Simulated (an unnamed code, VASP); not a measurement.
**LiCl in VASP and in the unnamed code**

File INCAR:

```
SYSTEM = LiCl
PREC = Accurate
ENCUT = 520
EDIFF = 1E-6
ISMEAR = 0
SIGMA = 0.02
LREAL = Auto
LASPH = .TRUE.
NELM = 100
ALGO = Normal
ISIF = 2
LWAVE = .FALSE.
LCHARG = .TRUE.
LELF = .TRUE.
LVHAR = .TRUE.
NBANDS = 54
```

KPOINTS

```
Automatic mesh
0
G
  4 4 6
  0 0 0
```

The input POSCAR:

```
LiCl
1.0
    8.3394806307      0.0000000000      0.0000000000
    0.0000000000      8.3394806307      0.0000000000
    0.0000000000      0.0000000000      5.1869643518
Li Cl
8 8
Direct
    0.6424705774      0.6421228356      0.0000000000
    0.8578771644      0.8575294226      0.5000000000
    0.3575294226      0.3578771644      0.0000000000
    0.1421228356      0.1424705774      0.5000000000
    0.6421228356      0.3575294226      0.5000000000
    0.8575294226      0.1421228356      0.0000000000
    0.3578771644      0.6424705774      0.5000000000
    0.1424705774      0.8578771644      0.0000000000
    0.1517089225      0.8486721080      0.5000000000
    0.3486721080      0.6517089225      0.0000000000
    0.8482910775      0.1513278920      0.5000000000
    0.6513278920      0.3482910775      0.0000000000
    0.1513278920      0.1517089225      0.0000000000
    0.3482910775      0.3486721080      0.5000000000
    0.8486721080      0.8482910775      0.0000000000
    0.6517089225      0.6513278920      0.5000000000
```

Input for the unnamed code:

```yaml
crystal:
  lattice:
    - [8.3394806307, 0.0, 0.0]
    - [0.0, 8.3394806307, 0.0]
    - [0.0, 0.0, 5.1869643518]
  atoms:
    - { symbol: Li, position: [0.6424705774, 0.6421228356, 0.0] }
    - { symbol: Li, position: [0.8578771644, 0.8575294226, 0.5] }
    - { symbol: Li, position: [0.3575294226, 0.3578771644, 0.0] }
    - { symbol: Li, position: [0.1421228356, 0.1424705774, 0.5] }
    - { symbol: Li, position: [0.6421228356, 0.3575294226, 0.5] }
    - { symbol: Li, position: [0.8575294226, 0.1421228356, 0.0] }
    - { symbol: Li, position: [0.3578771644, 0.6424705774, 0.5] }
    - { symbol: Li, position: [0.1424705774, 0.8578771644, 0.0] }
    - { symbol: Cl, position: [0.1517089225, 0.848672108, 0.5] }
    - { symbol: Cl, position: [0.348672108, 0.6517089225, 0.0] }
    - { symbol: Cl, position: [0.8482910775, 0.151327892, 0.5] }
    - { symbol: Cl, position: [0.651327892, 0.3482910775, 0.0] }
    - { symbol: Cl, position: [0.151327892, 0.1517089225, 0.0] }
    - { symbol: Cl, position: [0.3482910775, 0.348672108, 0.5] }
    - { symbol: Cl, position: [0.848672108, 0.8482910775, 0.0] }
    - { symbol: Cl, position: [0.6517089225, 0.651327892, 0.5] }
basis:
  ecutwfc: 420
kpoints:
  mp_grid: { grid: [4, 4, 6] }
  band_path:
    path:
      - [[0.0, 0.0, 0.0], [0.0, 0.5, 0.0], [0.5, 0.5, 0.0], [0.0, 0.0, 0.0], [0.0, 0.0, 0.5], [0.0, 0.5, 0.5], [0.5, 0.5, 0.5], [0.0, 0.0, 0.5]]
      - [[0.0, 0.5, 0.0], [0.0, 0.5, 0.5]]
      - [[0.5, 0.5, 0.0], [0.5, 0.5, 0.5]]
    npoints: 10
hamiltonian:
  xc: lda
scf:
  occupations: { method: gaussian, width: 0.02 }
  n_extra_bands: 40
output:
  forces: true
  stress: true
  eigenvalues: true
  populations: true
  dos: { projected: true, de: 0.02, nscf_kmesh: { grid: [6, 6, 9] } }
  bader: false
  write_density: true
  write_potential: true
  elf: true
  volumetric_format: npy
```

Alike in both runs: task single point; functional LDA; k mesh 4 × 4 × 6; occupations gaussian, width 0.02 eV; no spin polarisation.

|  | VASP | unnamed code |
| --- | --- | --- |
| version | VASP 6.6.1 | unnamed code |
| potentials or method | VASP PAW LDA potentials, release 64 (Li_sv, Cl) | scalar-relativistic, plane waves, PAW |
| plane-wave cutoff (eV) | 520 | 420 |
| valence electrons in the cell | 80 | 80 |

```csv
,VASP,unnamed code,unnamed code less VASP
gap on the k mesh at the Fermi level (eV),5.12,5.11,-0.009
least direct gap on the mesh (eV),5.12,5.11,-0.009
rms of the force components (eV/Å),0.038,0.038,+0.0002
```

LDA's correlation is that of Perdew and Zunger in VASP and of Perdew and Wang (1992) in the unnamed code. Atom by atom the forces differ by 0.001 eV/Å (rms over components).

Noted on VASP's run: the cutoff is under 1.25 times that of the potentials, so the pressure is a little rough.

Cost of the runs:

|  | VASP | unnamed code |
| --- | --- | --- |
| wall time | not given | 172 s |
| run on | 1 core | 1 thread |
| processor | Intel Xeon 6975P-C (Granite Rapids) | Intel Xeon at 2.7 GHz |
| launch command | `mpirun -np 1 vasp_std > vasp.out` | `dft run input.yaml --threads 1 --pin off --max-ram 2560MiB --backend cpu --events-out ev --progress --plain --runs-dir out` |

Each time is that of a single run on a host shared with other jobs, which can slow it. A time includes anything else that the run computed. The unnamed code was a development build. These times show the scale of the cost.
